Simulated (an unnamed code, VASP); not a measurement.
**MgSe: VASP beside the unnamed code**

INCAR

```
SYSTEM = MgSe
PREC = Accurate
ENCUT = 520
EDIFF = 1E-8
ISMEAR = -1
SIGMA = 0.02
LREAL = .FALSE.
LASPH = .TRUE.
NELM = 120
ALGO = Normal
ISIF = 2
LWAVE = .FALSE.
LCHARG = .FALSE.
GGA = PE
LEFG = .TRUE.
NBANDS = 11
GGA_COMPAT = .FALSE.
```

Contents of KPOINTS:

```
Automatic mesh
0
G
  8 8 8
  0 0 0
```

The input POSCAR:

```
MgSe
1.0
    0.0000000000      2.7461741268      2.6846175000
    2.7461741268      0.0000000000      2.6846175000
    2.7461741268      2.7461741268      0.0000000000
Mg Se
1 1
Direct
    0.0000000000      0.0000000000      0.0000000000
    0.5000000000      0.5000000000      0.5000000000
```

Input for the unnamed code:

```yaml
crystal:
  lattice:
    - [0.0, 2.7461741268, 2.6846175]
    - [2.7461741268, 0.0, 2.6846175]
    - [2.7461741268, 2.7461741268, 0.0]
  atoms:
    - { symbol: Mg, position: [0.0, 0.0, 0.0] }
    - { symbol: Se, position: [0.5, 0.5, 0.5] }
kpoints:
  mp_grid: { grid: [8, 8, 8] }
scf:
  occupations: { method: fermi_dirac, width: 0.02 }
hamiltonian:
  xc: pbe
  pseudopotentials: { kind: all_electron, datasets: crystal }
output:
  forces: true
  stress: true
  eigenvalues: true
  efg: { contact_densities: true }
```

Change from the starting cell: z stretched by -1.5 % at fixed volume, crystal datasets.

Alike in both runs: task electric field gradients; functional PBE; k mesh 8 × 8 × 8; occupations fermi-dirac, width 0.02 eV; no spin polarisation.

|  | VASP | unnamed code |
| --- | --- | --- |
| version | VASP 6.6.1 | unnamed code |
| potentials or method | VASP PAW PBE potentials, release 64 (Mg, Se), cutoff 520 eV | all-electron PAW with datasets made for the crystal, scalar-relativistic |

```csv
,VASP,unnamed code,unnamed code less VASP
gap on the k mesh at the Fermi level (eV),1.70,1.72,+0.018
pressure (GPa),2.0,2.1,+0.11
"traceless stress, the component that is largest in VASP (GPa)",1.48,1.49,+0.005
size of Vzz on the site where it differs most (V/Å²),2.7,2.1,-0.64
```

The unnamed code ran all-electron here, and VASP with PAW potentials.
